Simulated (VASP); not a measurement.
Wanted: the native input for a VASP 6.6.1 run.

```yaml
Task: single point
Functional: PBE
Potentials_or_basis: VASP PAW PBE potentials, release 64 (Al, Y_sv, N)
Cutoff: 520 eV
k_mesh: 8 × 8 × 6
Occupations: fermi-dirac, width 0.02 eV
Spin: no spin polarisation
Dipole_correction: no
Further_INCAR_settings: ALGO = Normal; EDIFF = 1e-06; NBANDS = 38
```

The structure of Y3AlN4 lies in POSCAR:

```
Y3AlN4
1.0
    6.0496998580     -1.8573146299     -0.6019650211
    6.0496998580      1.8573146299     -0.6019650211
   -3.1548663085      0.0000000000      5.9158262578
Al Y N
1 3 4
Direct
    0.9914287581      0.9914287581      0.3450160462
    0.2873183103      0.2873183103      0.9423412256
    0.5317730899      0.5317730899      0.8434697578
    0.7570142038      0.7570142038      0.4356625354
    0.7943738789      0.7943738789      0.1378994005
    0.0462932568      0.0462932568      0.6694215707
    0.3160059670      0.3160059670      0.6451343001
    0.5257925350      0.5257925350      0.2310551638
```

One way to write it, as run:

INCAR

```
SYSTEM = Y3AlN4
PREC = Accurate ; ENCUT = 520
EDIFF = 1E-6 ; ISMEAR = -1
SIGMA = 0.02 ; LREAL = .FALSE.
LASPH = .TRUE. ; NELM = 100
ALGO = Normal ; ISIF = 2
LWAVE = .FALSE. ; LCHARG = .FALSE.
GGA = PE ; NBANDS = 38
```

KPOINTS

```
regular mesh
0
G
  8 8 6
  0 0 0
```

Potentials or basis: VASP PAW PBE potentials, release 64 (Al, Y_sv, N).

Command:

```sh
$ cat potpaw_PBE.64/Al/POTCAR potpaw_PBE.64/Y_sv/POTCAR potpaw_PBE.64/N/POTCAR > POTCAR
$ mpirun -np 1 vasp_std > vasp.out
```

Results of the run:

* Pressure: 1.3 GPa
* Largest force: 0.165 eV/Å
* Band gap on the k mesh: 1.80 eV (least direct gap 1.83 eV)

Run time: 18 min on 1 thread of Intel(R) Xeon(R) Processor (Emerald Rapids), with other jobs on the host, peak memory 0.69 GiB.
